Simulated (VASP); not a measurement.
# Na (P6/mmm) in VASP: further runs, part 3 of 3

VASP 6.6.1. Earlier steps stand in the parts before.

## (7) Relaxation of cell and atoms, BLYP

INCAR reads:

```
PREC     = Accurate       # precision mode
ENCUT    = 600            # plane-wave cutoff, eV
EDIFF    = 1E-7           # SCF threshold, eV
ISMEAR   = -1             # smearing method
SIGMA    = 0.1            # smearing width, eV
LREAL    = False          # projectors in reciprocal space
LASPH    = True           # aspherical terms in the spheres
NELM     = 100            # most SCF steps
ALGO     = Normal         # electronic algorithm
ISIF     = 3              # what is computed and relaxed
LWAVE    = False          # write WAVECAR
LCHARG   = False          # write CHGCAR
GGA      = B5             # functional
ALDAX    = 1.0          
AGGAX    = 1.0          
AGGAC    = 1.0          
ALDAC    = 0.0          
IBRION   = 2              # ionic algorithm
NSW      = 80             # ionic steps
EDIFFG   = -0.01          # ionic threshold
```

KPOINTS reads:

```
Automatic mesh
0
Gamma
  6 6 9
```

POSCAR reads:

```
Na
1.0
    5.9730126002      0.0000000000      0.0000000000
   -2.9865063001      5.1727806489      0.0000000000
    0.0000000000      0.0000000000      3.6614567239
Na
3
Direct
    0.0000000000      0.0000000000      0.0000000000
    0.3333333333      0.6666666667      0.5000000000
    0.6666666667      0.3333333333      0.5000000000
```

Potentials or basis: VASP PAW PBE potentials, release 64 (Na_pv).

The run is started by

```console
> cat potpaw_PBE.64/Na_pv/POTCAR > POTCAR
> mpirun -np 1 vasp_std > vasp.out
```

OUTCAR:

```text
PREC = Accurate
   ENCUT = 600
   EDIFF = 1E-7
   ISMEAR = -1
   LREAL = False
   LASPH = True
   NELM = 100
   ISIF = 3
   GGA = B5
   IBRION = 2
   NSW = 80
   EDIFFG = -0.01

 ion  position               nearest neighbor table
   1  0.000  0.000  0.000-
   2  0.333  0.667  0.500-
   3  0.667  0.333  0.500-

  LATTYP: Found a hexagonal cell.
 ALAT       =     5.9730126002
 C/A-ratio  =     0.6130000000

  Lattice vectors:

 A1 = (   5.9730126002,   0.0000000000,   0.0000000000)
 A2 = (  -2.9865063001,   5.1727806489,   0.0000000000)
 A3 = (   0.0000000000,   0.0000000000,   3.6614567239)

Analysis of symmetry for initial positions (statically):
=====================================================================
 Subroutine PRICEL returns:
 Original cell was already a primitive cell.

 Routine SETGRP: Setting up the symmetry group for a
 hexagonal supercell.

 Subroutine GETGRP returns: Found 24 space group operations
 (whereof 24 operations were pure point group operations)
 out of a pool of 24 trial point group operations.

The static configuration has the point symmetry D_6h.

Analysis of symmetry for dynamics (positions and initial velocities):
=====================================================================
 Subroutine PRICEL returns:
 Original cell was already a primitive cell.

 Routine SETGRP: Setting up the symmetry group for a
 hexagonal supercell.

 Subroutine GETGRP returns: Found 24 space group operations
 (whereof 24 operations were pure point group operations)
 out of a pool of 24 trial point group operations.

The dynamic configuration has the point symmetry D_6h.

 Subroutine INISYM returns: Found 24 space group operations
 (whereof 24 operations are pure point group operations),
 and found     1 'primitive' translations

----------------------------------------------------------------------------------------

                                     Primitive cell

  volume of cell :     113.1283

[... 134 lines left out ...]
  ---------------------------------------------------
  ext. energy  EPLUGINS =         0.00000000
  ---------------------------------------------------
  free energy    TOTEN  =        -2.79202726 eV

  energy without entropy =       -2.73660862  energy(sigma->0) =       -2.76431794

------------------------ aborting loop because EDIFF is reached ----------------------------------------

  FORCE on cell =-STRESS in cart. coord.  units (eV):
  Direction    XX          YY          ZZ          XY          YZ          ZX
  --------------------------------------------------------------------------------------
  -------------------------------------------------------------------------------------
  Total        0.0816493      0.0816493     -0.1959073      0.0000000     -0.0000000      0.0000000
  in kB        1.1563568      1.1563568     -2.7745328      0.0000000     -0.0000000      0.0000000
  external PRESSURE =      -0.1539398 kB  Pullay stress =       0.0000000 kB
[... 135 lines left out ...]
--------------------------------------- Ionic step        5  -------------------------------------------

 number of electron      21.0000007 magnetization

 Free energy of the ion-electron system (eV)
  ---------------------------------------------------
  ext. energy  EPLUGINS =         0.00000000
  ---------------------------------------------------
  free energy    TOTEN  =        -2.79504467 eV

  energy without entropy =       -2.74201135  energy(sigma->0) =       -2.76852801

 E-fermi :   0.7157     XC(G=0):  -6.0900

 val. band max:        0.6882960910   @ k =   0.1667   0.1667   0.0000
 cond. band min:       0.7609340618   @ k =   0.3333   0.1667   0.3333
 fundamental gap:      0.0726379708
 Fermi energy:         0.7156989480

 k-point     1 :       0.0000    0.0000    0.0000
  band No.  band energies     occupation
      1     -24.6533      2.00000
      2     -24.6533      2.00000
      3     -24.6291      2.00000
      4     -24.6290      2.00000
      5     -24.6290      2.00000
      6     -24.6240      2.00000
      7     -24.5731      2.00000
      8     -24.5731      2.00000
      9     -24.5642      2.00000
     10      -2.5523      2.00000
     11       2.7055      0.00000
     12       2.7056      0.00000
     13       2.7161      0.00000
     14       2.7161      0.00000
[... 377 lines left out ...]
      1     -24.6526      2.00000
      2     -24.6496      2.00000
      3     -24.6471      2.00000
      4     -24.6456      2.00000
      5     -24.6306      2.00000
      6     -24.6246      2.00000
      7     -24.5850      2.00000
      8     -24.5718      2.00000
      9     -24.5717      2.00000
     10      -0.6028      2.00000
     11       1.2068      0.01462
     12       2.7805      0.00000
     13       2.9806      0.00000
     14       3.4602      0.00000

 [... further k-points ...]

------------------------ aborting loop because EDIFF is reached ----------------------------------------

  FORCE on cell =-STRESS in cart. coord.  units (eV):
  Direction    XX          YY          ZZ          XY          YZ          ZX
  --------------------------------------------------------------------------------------
  -------------------------------------------------------------------------------------
  Total       -0.0002263     -0.0002263     -0.0050498      0.0000000      0.0000000     -0.0000000
  in kB       -0.0032181     -0.0032181     -0.0718012      0.0000000      0.0000000     -0.0000000
  external PRESSURE =      -0.0260791 kB  Pullay stress =       0.0000000 kB
[... 18 lines left out ...]
  FREE ENERGIE OF THE ION-ELECTRON SYSTEM (eV)
  ---------------------------------------------------
  free  energy   TOTEN  =        -2.7950446747 eV

  energy  without entropy=       -2.7420113469  energy(sigma->0) =       -2.76852801

 reached required accuracy - stopping structural energy minimisation
```

OSZICAR:

```text
N       E                     dE             d eps       ncg     rms          rms(c)
DAV:   1     0.173312830087E+03    0.17331E+03   -0.11954E+04   988   0.154E+03
DAV:   2     0.555237405737E+01   -0.16776E+03   -0.16619E+03   980   0.405E+02
DAV:   3    -0.266933660150E+01   -0.82217E+01   -0.81076E+01  1196   0.114E+02
[... 44 lines left out ...]
DAV:   3    -0.279505191107E+01    0.34661E-02   -0.12288E-03  1022   0.450E-01    0.157E-02
DAV:   4    -0.279504420009E+01    0.77110E-05   -0.45751E-05  1148   0.120E-01    0.530E-03
DAV:   5    -0.279504437285E+01   -0.17276E-06   -0.84180E-06  1160   0.529E-02    0.262E-03
DAV:   6    -0.279504471321E+01   -0.34036E-06   -0.20922E-06  1148   0.290E-02    0.468E-04
DAV:   7    -0.279504467474E+01    0.38473E-07   -0.29611E-08   568   0.280E-03
   5 F= -.27950447E+01 E0= -.27685280E+01  d E =-.301742E-02
```

Wall time 2.5 min (1 thread of Intel Xeon 8481C, shared host); peak memory 0.27 GiB.

Results:

| Property | Result |
| --- | --- |
| Free energy | -2.7950 eV |
| Relaxed volume | 37.56 Å³/atom |
| Relaxed cell | a = 6.027 Å, b = 6.027 Å, c = 3.582 Å, α = 90.00°, β = 90.00°, γ = 120.00° |
| Space group after relaxing (to 0.1 Å) | P6/mmm (No. 191) |
| Energy gained by relaxing | 1.0 meV/atom |
| Ionic steps | 5 |
| Pressure after relaxing | 0.0 GPa |
| Band gap on the k mesh | zero (an odd number of electrons rules out a gap without spin polarisation) |

The path:
```
step  energy change (eV)  largest force (eV/Å)  pressure (GPa)  volume (Å³)
   1              0.0000                0.0000           -0.02       113.13
   2             -0.0008                0.0000           -0.01       113.07
   3             -0.0024                0.0000           -0.01       112.88
   4             -0.0024                0.0000            0.01       112.46
   5             -0.0030                0.0000            0.00       112.68
```

Final structure:
```yaml
crystal:
  lattice:
    - [6.02728, 0.00000, 0.00000]
    - [-3.01364, 5.21978, 0.00000]
    - [0.00000, 0.00000, 3.58163]
  atoms:
    - { symbol: Na, position: [0.00000, 0.00000, 0.00000] }
    - { symbol: Na, position: [0.33333, 0.66667, 0.50000] }
    - { symbol: Na, position: [0.66667, 0.33333, 0.50000] }
```

Levels at points of the mesh, in eV from the Fermi level:
```tsv
k point	band 8	band 9	band 10	band 11	band 12	band 13
(0.00, 0.00, 0.00)	-25.29	-25.28	-3.27	1.99	1.99	2.00
(0.50, 0.00, 0.00)	-25.29	-25.28	-1.86	-1.85	0.73	1.03
```

Caveat: the PAW data sets were made with another functional, which shifts forces and pressure a little.

## (8) The runs side by side

```tsv
task	cell	k mesh	cutoff (eV)	gap on the mesh (eV)	pressure (GPa)
single point	a = 6.036, b = 6.036, c = 3.586 Å, angles 90.0, 90.0, 120.0°, 3 atoms	7 × 7 × 10	520	none	0.0
single point	a = 6.115, b = 6.115, c = 3.633 Å, angles 90.0, 90.0, 120.0°, 3 atoms	7 × 7 × 10	520	none	-0.3
single point	a = 6.193, b = 6.193, c = 3.679 Å, angles 90.0, 90.0, 120.0°, 3 atoms	7 × 7 × 10	520	none	-0.5
single point	a = 6.268, b = 6.268, c = 3.724 Å, angles 90.0, 90.0, 120.0°, 3 atoms	7 × 7 × 10	520	none	-0.6
single point	a = 6.036, b = 6.036, c = 3.586 Å, angles 90.0, 90.0, 120.0°, 3 atoms	8 × 8 × 12	520	none	0.0
relaxation of cell and atoms	relaxed from a = 5.973, b = 5.973, c = 3.661 Å, angles 90.0, 90.0, 120.0°, 3 atoms	6 × 6 × 9	600	none	0.0
```

Alike in all rows: level BLYP; potentials or basis VASP PAW PBE potentials, release 64 (Na_pv); no spin polarisation; smearing fermi-dirac 0.1 eV.

Caveats: the PAW data sets were made with another functional, which shifts forces and pressure a little.

Absolute energies hang on the potentials; compare differences alone.

The gap in the log of VASP goes by the Fermi energy; the results here count the filled bands.